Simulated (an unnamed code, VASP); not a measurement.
**Mg2C3 in VASP and in the unnamed code**

```
Mg C
1.0
     2.26635   -2.17129    0.04046
     2.26635    2.17129    0.04046
    -1.06987    0.00000    4.53933
Mg C
2 3
Direct
  0.80844 0.80844 0.20547
  0.19156 0.19156 0.79453
  0.29232 0.29232 0.25929
  0.70768 0.70768 0.74071
  0.50000 0.50000 0.50000
```

Alike in both runs: task single point; functional PBEsol; k mesh 10 × 10 × 6; occupations gaussian, width 0.02 eV; no spin polarisation.

|  | VASP | unnamed code |
| --- | --- | --- |
| version | VASP 6.6.1 | unnamed code |
| potentials or method | VASP PAW PBE potentials, release 64 (Mg_sv, C) | scalar-relativistic, plane waves, PAW |
| plane-wave cutoff (eV) | 840 | 420 |
| valence electrons in the cell | 32 | 32 |

|  | VASP | unnamed code | unnamed code less VASP |
| --- | --- | --- | --- |
| gap on the k mesh at the Fermi level (eV) | 1.74 | 1.74 | +0.003 |
| least direct gap on the mesh (eV) | 2.90 | 2.89 | -0.006 |
| rms of the force components (eV/Å) | 0.013 | 0.001 | -0.0117 |

VASP's potentials were made for PBE, not for PBEsol. Atom by atom the forces differ by 0.012 eV/Å (rms over components).

How long it took:

|  | VASP | unnamed code |
| --- | --- | --- |
| wall time | not given | 16 s |
| run on | 1 core | 1 thread |
| processor | Intel Xeon Platinum 8375C (Ice Lake) | Arm Neoverse V2 |
| launch command | `mpirun -np 1 vasp_std > vasp.out` | `dft run input.yaml --threads 1 --pin off --max-ram 2560MiB --backend cpu --events-out ev --progress --plain --runs-dir out` |

Each run was timed once on a shared host, so it is rough. A time includes anything else that the run computed. The unnamed code was a development build. These times show the scale of the cost.
